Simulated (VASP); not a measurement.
Here is a VASP 6.6.1 calculation.

INCAR

```
ALGO     = Normal         # electronic algorithm
EDIFF    = 1E-6           # SCF threshold, eV
ENCUT    = 400            # plane-wave cutoff, eV
GGA      = PE             # functional
GGA_COMPAT= False        
ISIF     = 2              # what is computed and relaxed
ISMEAR   = -1             # smearing method
LASPH    = True           # aspherical terms in the spheres
LCHARG   = False          # write CHGCAR
LREAL    = False          # projectors in reciprocal space
LWAVE    = False          # write WAVECAR
NBANDS   = 52             # bands
NELM     = 120            # most SCF steps
PREC     = Accurate       # precision mode
SIGMA    = 0.05           # smearing width, eV
```

KPOINTS

```
k-points
0
Gamma
  2 2 2
```

The input POSCAR:

```
TiSi16
1.0
    0.0000000000      5.4300000000      5.4300000000
    5.4300000000      0.0000000000      5.4300000000
    5.4300000000      5.4300000000      0.0000000000
Si Ti
16 1
Direct
   -0.0144843462      0.0179834254     -0.0041528545
    0.1320994475      0.1113627993      0.1160405157
    0.0545948435     -0.0633977901      0.5120902394
    0.0791160221      0.1508103131      0.6396132597
   -0.0088305709      0.5302486188     -0.0025874770
    0.0873664825      0.6754511971      0.1265377532
   -0.0244198895      0.5447882136      0.4890239411
    0.1560589319      0.5785819521      0.6313259669
    0.5091620626     -0.0052209945     -0.0155893186
    0.6354235727      0.1196408840      0.1494198895
    0.4791252302     -0.0041528545      0.5375966851
    0.6665745856      0.0951749540      0.6077900552
    0.4852025783      0.5017219153     -0.0021823204
    0.6420073665      0.6167771639      0.1108287293
    0.5442265193      0.4670073665      0.4801565378
    0.5828545120      0.6418968692      0.6134254144
    0.2481491713      0.2594014733      0.2581491713
```

Potentials or basis: VASP PAW PBE potentials, release 64 (Si, Ti_sv).

Launch:

```sh
$ cat potpaw_PBE.64/Si/POTCAR potpaw_PBE.64/Ti_sv/POTCAR > POTCAR
$ mpirun -np 1 vasp_std > vasp.out
```

Task: Predict the band gap on the k mesh.

Result: Zero (bands 38 and 39 overlap by 0.27 eV).

Task: Estimate the pressure.

Result: 3.8 GPa.

Task: What does it give for the largest force?

Result: 2.433 eV/Å.

Stress tensor (GPa, compression positive):
```
 3.04 -0.17  0.99
-0.17  3.54 -0.92
 0.99 -0.92  4.70
```

Caveat: the k points lie up to 0.50 Å⁻¹ apart.

Run time: the PBE single point behind this (17 atoms in its input) needed 2.1 min of wall time on one MPI rank of Intel Xeon 8481C. The host was shared with other jobs, which can slow a run.
